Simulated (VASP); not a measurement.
Here is a VASP 6.6.1 calculation.

File INCAR:

```
SYSTEM = Ni
PREC = Accurate
ENCUT = 520
EDIFF = 1E-6
ISMEAR = -1
SIGMA = 0.1
LREAL = .FALSE.
LASPH = .TRUE.
NELM = 150
ALGO = Normal
ISIF = 2
LWAVE = .FALSE.
LCHARG = .FALSE.
ISPIN = 2
MAGMOM = 1 1
LORBIT = 11
LMAXMIX = 4
GGA = PE
NBANDS = 21
```

File KPOINTS:

```
regular mesh
0
G
  16 16 12
  0 0 0
```

POSCAR

```
Ni
1.0
    1.7602627090      1.7602627090      0.0000000000
   -1.7602627090      1.7602627090      0.0000000000
    0.0000000000      0.0000000000      3.5205254179
Ni
2
Direct
    0.0000000000      0.0000000000      0.0000000000
    0.5000000000      0.5000000000      0.5000000000
```

Potentials or basis: VASP PAW PBE potentials, release 64 (Ni).

Command:

```sh
$ cat potpaw_PBE.64/Ni/POTCAR > POTCAR
$ mpirun -np 1 vasp_std > vasp.out
```

Problem. Predict the pressure.

Solution. -0.1 GPa.

Problem. Estimate the net moment.

Solution. 1.22 μB per cell.

Problem. Estimate the site moments.

Solution. Ni +0.62 μB.

Time and hardware: the PBE single point behind this (2 atoms in its input) took 5.7 min of wall time on one MPI rank of virtual AMD Turin. The host was shared with other jobs, which can slow a run.
